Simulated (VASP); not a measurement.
# LiZr4N3 (P-43m) in VASP: single point with PBE

Aim: the single point of LiZr4N3 with PBE.

All numbers are computed with VASP 6.6.1; they aren't measurements. Logs are shortened: lines on timing, memory, paths and dates and some standing lists are left out, and cuts for length are marked.

### Step 1. The cell of the first run

Symmetry: P-43m, No. 215, cubic system. Conventional cell: a = 4.960 Å, b = 4.960 Å, c = 4.960 Å, α = 90.00°, β = 90.00°, γ = 90.00°. Li (site symmetry -43m) has 4 Zr at 2.38 Å and 6 N at 2.48 Å within 3.1 Å. Zr (site symmetry 3m) has 3 N at 2.23 Å and 1 Li at 2.38 Å within 3.0 Å. Within 3.0 Å of N (site symmetry -42m) lie 4 Zr at 2.23 Å and 2 Li at 2.48 Å.

The cell was generated, and may not be a known phase.

### Step 2. Single point, PBE

File INCAR:

```
PREC = Accurate
ENCUT = 750
EDIFF = 1E-6
ISMEAR = 0
SIGMA = 0.15
LREAL = F
LASPH = T
NELM = 120
ALGO = Normal
ISIF = 2
LWAVE = F
LCHARG = T
GGA = PE
LELF = T
LVHAR = T
NBANDS = 43
GGA_COMPAT = F
```

File KPOINTS:

```
regular mesh
0
Gamma
  3 3 3
```

File POSCAR:

```
LiZr4N3
1.0
    4.9603153068      0.0000000000      0.0000000000
    0.0000000000      4.9603153068      0.0000000000
    0.0000000000      0.0000000000      4.9603153068
Li Zr N
1 4 3
Direct
    0.0000000000      0.0000000000      0.0000000000
    0.2764597533      0.7235402467      0.7235402467
    0.2764597533      0.2764597533      0.2764597533
    0.7235402467      0.2764597533      0.7235402467
    0.7235402467      0.7235402467      0.2764597533
    0.0000000000      0.5000000000      0.0000000000
    0.5000000000      0.0000000000      0.0000000000
    0.0000000000      0.0000000000      0.5000000000
```

Potentials or basis: VASP PAW PBE potentials, release 64 (Li_sv, Zr_sv, N).

Started as:

```bash
$ cat potpaw_PBE.64/Li_sv/POTCAR potpaw_PBE.64/Zr_sv/POTCAR potpaw_PBE.64/N/POTCAR > POTCAR
$ mpirun -np 1 vasp_std > vasp.out
```

OUTCAR:

```text
PREC = Accurate
   ENCUT = 750
   EDIFF = 1E-6
   ISMEAR = 0
   LREAL = F
   LASPH = T
   NELM = 120
   ISIF = 2
   GGA = PE

 ion  position               nearest neighbor table
   1  0.000  0.000  0.000-   2 2.38   3 2.38   4 2.38   5 2.38
   2  0.276  0.724  0.724-   6 2.23   7 2.23   8 2.23   1 2.38   3 3.14   4 3.14   5 3.14   5 3.53
                             3 3.53   4 3.53   3 3.53   4 3.53   5 3.53   5 3.88   3 3.88   4 3.88
   3  0.276  0.276  0.276-   6 2.23   7 2.23   8 2.23   1 2.38   2 3.14   4 3.14   5 3.14   2 3.53
                             4 3.53   2 3.53   5 3.53   4 3.53   5 3.53   2 3.88   4 3.88   5 3.88
   4  0.724  0.276  0.724-   6 2.23   7 2.23   8 2.23   1 2.38   2 3.14   3 3.14   5 3.14   5 3.53
                             2 3.53   3 3.53   3 3.53   2 3.53   5 3.53   5 3.88   2 3.88   3 3.88
   5  0.724  0.724  0.276-   6 2.23   7 2.23   8 2.23   1 2.38   2 3.14   3 3.14   4 3.14   4 3.53
                             2 3.53   3 3.53   3 3.53   2 3.53   4 3.53   3 3.88   2 3.88   4 3.88
   6  0.000  0.500  0.000-   2 2.23   3 2.23   4 2.23   5 2.23
   7  0.500  0.000  0.000-   2 2.23   3 2.23   4 2.23   5 2.23
   8  0.000  0.000  0.500-   2 2.23   3 2.23   4 2.23   5 2.23

  LATTYP: Found a simple cubic cell.
 ALAT       =     4.9603153068

  Lattice vectors:

 A1 = (   4.9603153068,   0.0000000000,   0.0000000000)
 A2 = (   0.0000000000,   4.9603153068,   0.0000000000)
 A3 = (   0.0000000000,   0.0000000000,   4.9603153068)

Analysis of symmetry for initial positions (statically):
=====================================================================
 Subroutine PRICEL returns:
 Original cell was already a primitive cell.

 Routine SETGRP: Setting up the symmetry group for a
 simple cubic supercell.

 Subroutine GETGRP returns: Found 24 space group operations
 (whereof 24 operations were pure point group operations)
 out of a pool of 48 trial point group operations.

The static configuration has the point symmetry T_d .

Analysis of symmetry for dynamics (positions and initial velocities):
=====================================================================
 Subroutine PRICEL returns:
 Original cell was already a primitive cell.

 Routine SETGRP: Setting up the symmetry group for a
 simple cubic supercell.

 Subroutine GETGRP returns: Found 24 space group operations
 (whereof 24 operations were pure point group operations)
 out of a pool of 48 trial point group operations.

The dynamic configuration has the point symmetry T_d .

 Subroutine INISYM returns: Found 24 space group operations
 (whereof 24 operations are pure point group operations),
 and found     1 'primitive' translations

----------------------------------------------------------------------------------------

                                     Primitive cell

  volume of cell :     122.0472

  direct lattice vectors                    reciprocal lattice vectors
     4.960315307  0.000000000  0.000000000     0.201600088  0.000000000  0.000000000
     0.000000000  4.960315307  0.000000000     0.000000000  0.201600088  0.000000000
     0.000000000  0.000000000  4.960315307     0.000000000  0.000000000  0.201600088

  length of vectors
     4.960315307  4.960315307  4.960315307     0.201600088  0.201600088  0.201600088

  position of ions in fractional coordinates (direct lattice)
     0.000000000  0.000000000  0.000000000
     0.276459753  0.723540247  0.723540247
     0.276459753  0.276459753  0.276459753
     0.723540247  0.276459753  0.723540247
     0.723540247  0.723540247  0.276459753
     0.000000000  0.500000000  0.000000000
     0.500000000  0.000000000  0.000000000
     0.000000000  0.000000000  0.500000000

  ion indices of the primitive-cell ions
   primitive index   ion index
                 1           1
                 2           2
                 3           3
                 4           4
                 5           5
                 6           6
                 7           7
                 8           8

----------------------------------------------------------------------------------------

 KPOINTS: regular mesh

Automatic generation of k-mesh.
 Grid dimensions read from file:
 generate k-points for:    3    3    3

 Generating k-lattice:

  Cartesian coordinates                     Fractional coordinates (reciprocal lattice)
     0.067200029  0.000000000  0.000000000     0.333333333  0.000000000  0.000000000
     0.000000000  0.067200029  0.000000000     0.000000000  0.333333333  0.000000000
     0.000000000  0.000000000  0.067200029     0.000000000  0.000000000  0.333333333

  Length of vectors
     0.067200029  0.067200029  0.067200029

  Shift w.r.t. Gamma in fractional coordinates (k-lattice)
     0.000000000  0.000000000  0.000000000

 Subroutine IBZKPT returns following result:
 ===========================================

 Found      4 irreducible k-points:

 Following reciprocal coordinates:
            Coordinates               Weight
  0.000000  0.000000  0.000000      1.000000
  0.333333  0.000000  0.000000      6.000000
  0.333333  0.333333  0.000000     12.000000
  0.333333  0.333333  0.333333      8.000000
   k-points           NKPTS =      4   k-points in BZ     NKDIM =      4   number of bands    NBANDS=     43
   number of dos      NEDOS =    301   number of ions     NIONS =      8
   total plane-waves  NPLWV = 110592
   dimension x,y,z NGX =    48 NGY =   48 NGZ =   48
   dimension x,y,z NGXF=    96 NGYF=   96 NGZF=   96
   ions per type =               1   4   3
   NGX,Y,Z   is equivalent  to a cutoff of  16.09, 16.09, 16.09 a.u.
   NGXF,Y,Z  is equivalent  to a cutoff of  32.17, 32.17, 32.17 a.u.
 SYSTEM =  unknown system
   PREC   = accura    normal or accurate (medium, high low for compatibility)
   ISTART =      0    job   : 0-new  1-cont  2-samecut
   ICHARG =      2    charge: 1-file 2-atom 10-const
   ISPIN  =      1    spin polarized calculation?
   LNONCOLLINEAR =      F non collinear calculations
   LSORBIT =      F    spin-orbit coupling
   LASPH  =      T    aspherical Exc in radial PAW
   ENCUT  =  750.0 eV  55.12 Ry    7.42 a.u.  11.08 11.08 11.08*2*pi/ulx,y,z
   NELM   =    120;   NELMIN=  2; NELMDL= -5     # of ELM steps
   EDIFF  = 0.1E-05   stopping-criterion for ELM
   LREAL  =      F    real-space projection
   EDIFFG = 0.1E-04   stopping-criterion for IOM
   NSW    =      0    number of steps for IOM
   IBRION =     -1    ionic relax: 0-MD 1-quasi-New 2-CG
   NFREE  =      0    steps in history (QN), initial steepest desc. (CG)
   ISIF   =      2    stress and relaxation
   ISYM   =      2    0-nonsym 1-usesym 2-fastsym
   POTIM  = 0.5000    time-step for ionic-motion
   TEBEG  =    0.0;   TEEND  =   0.0 temperature during run
   PSTRESS=    0.0 pullay stress
   NELECT =      66.0000    total number of electrons
   NUPDOWN=      -1.0000    fix difference up-down
   EMIN   =  10.00;   EMAX   =-10.00  energy-range for DOS
   EFERMI =   0.00;   METHOD = LEGACY
   ISMEAR =     0;   SIGMA  =   0.15  broadening in eV -4-tet -1-fermi 0-gaus
   EFERMI_NEDOS =   21; number of points for ismear=-14 and -15
   IALGO  =     38    algorithm
   IMIX   =      4    mixing-type and parameters
     AMIX     =   0.40;   BMIX     =  1.00
     AMIX_MAG =   1.60;   BMIX_MAG =  1.00
  volume/ion in A,a.u.               =      15.26       102.95
  Fermi-wavevector in a.u.,A,eV,Ry     =   1.333768  2.520455 24.203897  1.778936
  Thomas-Fermi vector in A             =   2.462601
   LORBIT       =      0    0 simple, 1 ext, 2 COOP (PROOUT), +10 PAW based schemes
   GGA     = PE    functional components
   LHFCALC =     F    Hartree Fock is set to
   AEXX    =    0.0000 exact exchange contribution
   IVDW    =     0    specifies the selected vdW correction
   LEPSILON=     F    determine dielectric tensor
   LRPA    =     F    only Hartree local field effects (RPA)
 non-spin polarized calculation
 Gauss-broadening in eV      SIGMA  =   0.15
  energy-cutoff  :      750.00
  volume of cell :      122.05
 maximum number of plane-waves:      5728
 NGX is ok and might be reduce to    48

 number of electron      65.9999994 magnetization

 Free energy of the ion-electron system (eV)
  ---------------------------------------------------
  ext. energy  EPLUGINS =         0.00000000
  ---------------------------------------------------
  free energy    TOTEN  =       -65.16020276 eV

  energy without entropy =      -65.01252532  energy(sigma->0) =      -65.08636404

 E-fermi :   8.4022     XC(G=0): -11.0682

 val. band max:        8.3498921054   @ k =   0.3333   0.3333   0.0000
 cond. band min:       8.4414481519   @ k =   0.3333   0.0000   0.0000
 fundamental gap:      0.0915560465
 Fermi energy:         8.4022353421

 k-point     1 :       0.0000    0.0000    0.0000
  band No.  band energies     occupation
      1     -40.5842      2.00000
      2     -40.4598      2.00000
      3     -40.4598      2.00000
      4     -40.4598      2.00000
      5     -39.8158      2.00000
      6     -19.0115      2.00000
[... 35 lines left out ...]
     42      12.2036      0.00000
     43      12.3058      0.00000

 k-point     2 :       0.3333    0.0000    0.0000
  band No.  band energies     occupation
      1     -40.5558      2.00000
      2     -40.4907      2.00000
      3     -40.4597      2.00000
      4     -40.4597      2.00000
      5     -39.8134      2.00000
      6     -18.9747      2.00000
[... 35 lines left out ...]
     42      11.7796      0.00000
     43      11.8680      0.00000

 k-point     3 :       0.3333    0.3333    0.0000
  band No.  band energies     occupation
      1     -40.5360      2.00000
      2     -40.4928      2.00000
      3     -40.4722      2.00000
      4     -40.4656      2.00000
      5     -39.8125      2.00000
      6     -18.9515      2.00000
[... 35 lines left out ...]
     42      11.1112      0.00000
     43      11.6708      0.00000

 k-point     4 :       0.3333    0.3333    0.3333
  band No.  band energies     occupation
      1     -40.5322      2.00000
      2     -40.4893      2.00000
      3     -40.4721      2.00000
      4     -40.4721      2.00000
      5     -39.8133      2.00000
      6     -18.9712      2.00000
[... 35 lines left out ...]
     42      11.0968      0.00000
     43      11.6667      0.00000

------------------------ aborting loop because EDIFF is reached ----------------------------------------

  FORCE on cell =-STRESS in cart. coord.  units (eV):
  Direction    XX          YY          ZZ          XY          YZ          ZX
  --------------------------------------------------------------------------------------
  -------------------------------------------------------------------------------------
  Total       -0.0070030     -0.0070030     -0.0070030     -0.0000000      0.0000000      0.0000000
  in kB       -0.0919321     -0.0919321     -0.0919321     -0.0000000      0.0000000      0.0000000
  external PRESSURE =      -0.0919321 kB  Pullay stress =       0.0000000 kB

 VOLUME and BASIS-vectors are now :
 -----------------------------------------------------------------------------
  energy-cutoff  :      750.00
  volume of cell :      122.05
      direct lattice vectors                 reciprocal lattice vectors
     4.960315307  0.000000000  0.000000000     0.201600088  0.000000000  0.000000000
     0.000000000  4.960315307  0.000000000     0.000000000  0.201600088  0.000000000
     0.000000000  0.000000000  4.960315307     0.000000000  0.000000000  0.201600088

 POSITION                                       TOTAL-FORCE (eV/Angst)
 -----------------------------------------------------------------------------------
      0.00000      0.00000      0.00000        -0.000000      0.000000      0.000000
      1.37133      3.58899      3.58899         0.004541     -0.004541     -0.004541
      1.37133      1.37133      1.37133         0.004541      0.004541      0.004541
      3.58899      1.37133      3.58899        -0.004541      0.004541     -0.004541
      3.58899      3.58899      1.37133        -0.004541     -0.004541      0.004541
      0.00000      2.48016      0.00000         0.000000      0.000000      0.000000
      2.48016      0.00000      0.00000        -0.000000      0.000000      0.000000
      0.00000      0.00000      2.48016        -0.000000      0.000000      0.000000
 -----------------------------------------------------------------------------------
    total drift:                                0.000000      0.000000     -0.000000

  FREE ENERGIE OF THE ION-ELECTRON SYSTEM (eV)
  ---------------------------------------------------
  free  energy   TOTEN  =       -65.1602027588 eV

  energy  without entropy=      -65.0125253245  energy(sigma->0) =      -65.08636404
```

Run time: 72 s. Hardware: 1 thread of Intel Xeon 8481C, shared host; peak memory 0.32 GiB.

What came out:

```yaml
Free_energy: -65.1602 eV
Pressure: 0.0 GPa
Largest_force: 0.008 eV/Å
Band_gap_on_the_k_mesh: 0.09 eV (least direct gap 0.13 eV)
```

Forces on the atoms (eV/Å):
```
Li   0.000  0.000  0.000
Zr   0.005 -0.005 -0.005
Zr   0.005  0.005  0.005
Zr  -0.005  0.005 -0.005
Zr  -0.005 -0.005  0.005
N    0.000  0.000  0.000
N    0.000  0.000  0.000
N    0.000  0.000  0.000
```

Levels at points of the mesh, in eV from the valence-band top:
| k point | band 30 | band 31 | band 32 | band 33 | band 34 | band 35 | band 36 | band 37 |
| --- | --- | --- | --- | --- | --- | --- | --- | --- |
| (0.00, 0.00, 0.00) | -2.40 | -0.81 | -0.57 | -0.57 | 1.04 | 1.04 | 1.04 | 2.45 |

Caveat: the k points lie up to 0.42 Å⁻¹ apart; an odd mesh through Γ misses points on the zone boundary, where band edges can lie.
